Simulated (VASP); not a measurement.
## NaGeCl3: single point with PBE

NaGeCl3:

```xyz
5
Lattice="5.1909 0.0000 0.0000 0.0000 5.1909 0.0000 0.0000 0.0000 5.1909" Properties=species:S:1:pos:R:3 pbc="T T T"
Na    0.0000    0.0000    0.0000
Ge    2.5954    2.5954    2.5954
Cl    2.5954    2.5954    0.0000
Cl    2.5954    0.0000    2.5954
Cl    0.0000    2.5954    2.5954
```

```yaml
Program: VASP 6.6.1
Task: single point
Functional: PBE
Potentials_or_basis: VASP PAW PBE potentials, release 64 (Na_pv, Ge_d, Cl)
Cutoff: 500 eV
k_mesh: 5 × 5 × 5
Occupations: gaussian, width 0.01 eV
Spin: no spin polarisation
Dipole_correction: no
Further_INCAR_settings: ALGO = Normal; EDIFF = 1e-06; NBANDS = 29
```

```yaml
Pressure: 0.3 GPa
Band_gap_on_the_k_mesh: 2.16 eV (least direct gap 2.20 eV)
```

Levels at points of the mesh, in eV from the valence-band top:
```
           k point  band 17  band 18  band 19  band 20  band 21  band 22  band 23  band 24  band 25  band 26
(0.00, 0.00, 0.00)    -2.52    -2.52    -2.45    -2.45    -2.45     2.16     6.37     6.37     6.46     6.46
```

Wall time 30 s on 1 thread of Intel Xeon 8481C (shared host), peak memory 0.25 GiB.

Caveat: an odd mesh through Γ misses points on the zone boundary, where band edges can lie.
